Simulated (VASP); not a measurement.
# Si2Ni (Fm-3m) in VASP: a series of runs, part 2 of 2

VASP 6.6.1.

### Step 3. Single point, PBE, collinear spin, ferromagnetic start

This run uses another cell than the first one, of 13.17 Å³/atom.

Contents of INCAR:

```
PREC = Accurate
ENCUT = 600
EDIFF = 1E-6
ISMEAR = -1
SIGMA = 0.05
LREAL = False
LASPH = True
NELM = 200
ALGO = Normal
ISIF = 2
LWAVE = False
LCHARG = False
ISPIN = 2
MAGMOM = 0 0 1.5
LORBIT = 11
LMAXMIX = 4
GGA = PE
NBANDS = 20
GGA_COMPAT = False
```

Contents of KPOINTS:

```
regular mesh
0
Gamma
  6 6 6
```

Contents of POSCAR:

```
Si2Ni
1.0
    0.0000000000      2.7030000000      2.7030000000
    2.7030000000      0.0000000000      2.7030000000
    2.7030000000      2.7030000000      0.0000000000
Si Ni
2 1
Direct
    0.2500000000      0.2500000000      0.2500000000
    0.7500000000      0.7500000000      0.7500000000
    0.0000000000      0.0000000000      0.0000000000
```

Potentials or basis: VASP PAW PBE potentials, release 64 (Si, Ni).

Launch:

```bash
cat potpaw_PBE.64/Si/POTCAR potpaw_PBE.64/Ni/POTCAR > POTCAR
mpirun -np 1 vasp_std > vasp.out
```

OUTCAR:

```text
PREC = Accurate
   ENCUT = 600
   EDIFF = 1E-6
   ISMEAR = -1
   LREAL = False
   LASPH = True
   NELM = 200
   ISIF = 2
   ISPIN = 2
   LORBIT = 11
   GGA = PE

 ion  position               nearest neighbor table
   1  0.250  0.250  0.250-   3 2.34   3 2.34   3 2.34   3 2.34   2 2.70   2 2.70   2 2.70   2 2.70
                             2 2.70   2 2.70
   2  0.750  0.750  0.750-   3 2.34   3 2.34   3 2.34   3 2.34   1 2.70   1 2.70   1 2.70   1 2.70
                             1 2.70   1 2.70
   3  0.000  0.000  0.000-   2 2.34   1 2.34   2 2.34   1 2.34   2 2.34   2 2.34   1 2.34   1 2.34

  LATTYP: Found a face centered cubic cell.
 ALAT       =     5.4060000000

  Lattice vectors:

 A1 = (   0.0000000000,   2.7030000000,   2.7030000000)
 A2 = (   2.7030000000,   0.0000000000,   2.7030000000)
 A3 = (   2.7030000000,   2.7030000000,   0.0000000000)

Analysis of symmetry for initial positions (statically):
=====================================================================
 Subroutine PRICEL returns:
 Original cell was already a primitive cell.

 Routine SETGRP: Setting up the symmetry group for a
 face centered cubic supercell.

 Subroutine GETGRP returns: Found 48 space group operations
 (whereof 48 operations were pure point group operations)
 out of a pool of 48 trial point group operations.

The static configuration has the point symmetry O_h .

Analysis of symmetry for dynamics (positions and initial velocities):
=====================================================================
 Subroutine PRICEL returns:
 Original cell was already a primitive cell.

 Routine SETGRP: Setting up the symmetry group for a
 face centered cubic supercell.

 Subroutine GETGRP returns: Found 48 space group operations
 (whereof 48 operations were pure point group operations)
 out of a pool of 48 trial point group operations.

The dynamic configuration has the point symmetry O_h .

Analysis of structural, dynamic, and magnetic symmetry:
=====================================================================
 Subroutine PRICEL returns:
 Original cell was already a primitive cell.

[... 149 lines left out ...]

 E-fermi :  10.5152     XC(G=0): -11.5867

 val. band max:       10.5144707563   @ k =   0.1667   0.1667   0.0000
 cond. band min:      10.7894362913   @ k =   0.3333   0.1667   0.0000
 fundamental gap:      0.2749655350
 Fermi energy:        10.5152400031

 spin component 1

 k-point     1 :       0.0000    0.0000    0.0000
  band No.  band energies     occupation
      1      -3.3997      1.00000
      2       5.2650      1.00000
      3       5.2650      1.00000
      4       5.2650      1.00000
      5       6.9643      1.00000
      6       6.9643      1.00000
[... 344 lines left out ...]
      6       6.8419      1.00000
[... 12 lines left out ...]
     19      23.9656      0.00000
     20      26.0322      0.00000
 Fermi energy:        10.5152400031

 spin component 2

 k-point     1 :       0.0000    0.0000    0.0000
  band No.  band energies     occupation
      1      -3.3998      1.00000
      2       5.2650      1.00000
      3       5.2650      1.00000
      4       5.2650      1.00000
      5       6.9645      1.00000
      6       6.9645      1.00000
[... 357 lines left out ...]
     19      23.9655      0.00000
     20      26.0322      0.00000

------------------------ aborting loop because EDIFF is reached ----------------------------------------

  FORCE on cell =-STRESS in cart. coord.  units (eV):
  Direction    XX          YY          ZZ          XY          YZ          ZX
  --------------------------------------------------------------------------------------
  -------------------------------------------------------------------------------------
  Total        0.9192076      0.9192076      0.9192076     -0.0000000      0.0000000     -0.0000000
  in kB       37.2868818     37.2868818     37.2868818     -0.0000000      0.0000000     -0.0000000
  external PRESSURE =      37.2868818 kB  Pullay stress =       0.0000000 kB

 VOLUME and BASIS-vectors are now :
 -----------------------------------------------------------------------------
  energy-cutoff  :      600.00
  volume of cell :       39.50
      direct lattice vectors                 reciprocal lattice vectors
     0.000000000  2.703000000  2.703000000    -0.184979652  0.184979652  0.184979652
     2.703000000  0.000000000  2.703000000     0.184979652 -0.184979652  0.184979652
     2.703000000  2.703000000  0.000000000     0.184979652  0.184979652 -0.184979652

 POSITION                                       TOTAL-FORCE (eV/Angst)
 -----------------------------------------------------------------------------------
      1.35150      1.35150      1.35150         0.000000      0.000000     -0.000000
      4.05450      4.05450      4.05450        -0.000000      0.000000      0.000000
      0.00000      0.00000      0.00000        -0.000000     -0.000000     -0.000000
 -----------------------------------------------------------------------------------
    total drift:                                0.000000     -0.000000      0.000000

  FREE ENERGIE OF THE ION-ELECTRON SYSTEM (eV)
  ---------------------------------------------------
  free  energy   TOTEN  =       -17.3618606033 eV

  energy  without entropy=      -17.3531751964  energy(sigma->0) =      -17.35751790

 total charge

# of ion       s       p       d       tot
------------------------------------------
    1        0.746   0.842   0.000   1.588
    2        0.746   0.842   0.000   1.588
    3        0.559   0.792   8.457   9.808
--------------------------------------------------
tot          2.051   2.475   8.457  12.983

 magnetization (x)

# of ion       s       p       d       tot
------------------------------------------
    1       -0.000  -0.000   0.000  -0.000
    2       -0.000  -0.000   0.000  -0.000
    3       -0.000  -0.000   0.000   0.000
--------------------------------------------------
tot         -0.000  -0.000   0.000  -0.000
```

stdout:

```text
POSCAR found type information on POSCAR SiNi
 POSCAR found :  2 types and       3 ions
 scaLAPACK will be used
 LDA part: xc-table for (Slater+PW92), standard interpolation
 POSCAR, INCAR and KPOINTS ok, starting setup
 FFT: planning ... GRIDC
 FFT: planning ... GRID_SOFT
 FFT: planning ... GRID
 WAVECAR not read
 entering main loop
```

Wall time 28 s (1 thread of Intel Xeon (Emerald Rapids), shared host); peak memory 0.21 GiB.

What came out:

| Property | Result |
| --- | --- |
| Free energy | -17.3619 eV |
| Pressure | 3.7 GPa |
| Band gap on the k mesh | zero (filled and empty bands overlap) |
| Net moment | 0.00 μB per cell |
| Valence electrons inside the program's atomic spheres | Si 1.59; Ni 9.81 |

Caveat: the cell stands under pressure; the moments typed at the start vanished in this run.

The gap in the log of VASP goes by the Fermi energy; the results here count the filled bands.